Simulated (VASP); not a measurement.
Write the native input for VASP 6.6.1 that does the following.

| Item | Value |
| --- | --- |
| Task | single point |
| Functional | PBEsol |
| Potentials or basis | VASP PAW PBE potentials, release 64 (Ra_sv, S) |
| Cutoff | 520 eV |
| k mesh | 6 × 6 × 6 |
| Occupations | gaussian, width 0.05 eV |
| Spin | no spin polarisation |
| Dipole correction | no |
| Further INCAR settings | ALGO = Normal; EDIFF = 1e-07; NBANDS = 15 |

The structure of RaS lies in POSCAR:

```
RaS
1.0
    4.4136747907     -0.0000000001      0.0000000000
   -2.2068373953      3.8223544928      0.0000000000
    0.0000000000      0.0000000000      4.0231425227
Ra S
1 1
Direct
    0.0000000000      0.0000000000      0.0000000000
    0.6666666667      0.3333333333      0.5000000000
```

One way to write it, as run:

INCAR

```
PREC     = Accurate       # precision mode
ENCUT    = 520            # plane-wave cutoff, eV
EDIFF    = 1E-7           # SCF threshold, eV
ISMEAR   = 0              # smearing method
SIGMA    = 0.05           # smearing width, eV
LREAL    = False          # projectors in reciprocal space
LASPH    = True           # aspherical terms in the spheres
NELM     = 100            # most SCF steps
ALGO     = Normal         # electronic algorithm
ISIF     = 2              # what is computed and relaxed
LWAVE    = False          # write WAVECAR
LCHARG   = True           # write CHGCAR
GGA      = PS             # functional
LELF     = True           # ELF
LVHAR    = True         
NBANDS   = 15             # bands
```

KPOINTS

```
Automatic mesh
0
Gamma
  6 6 6
```

Potentials or basis: VASP PAW PBE potentials, release 64 (Ra_sv, S).

Launch:

```bash
$ cat potpaw_PBE.64/Ra_sv/POTCAR potpaw_PBE.64/S/POTCAR > POTCAR
$ mpirun -np 1 vasp_std > vasp.out
```

Results of the run:

```yaml
Pressure: 0.1 GPa
Band_gap_on_the_k_mesh: 1.90 eV
```

Caveat: the PAW data sets were made with another functional, which shifts forces and pressure a little; spin-orbit coupling is left out, which moves the levels of the heavy elements.

Wall time 25 s on 1 thread of Intel(R) Xeon(R) 6975P-C (Granite Rapids), on a shared host, peak memory 0.21 GiB.
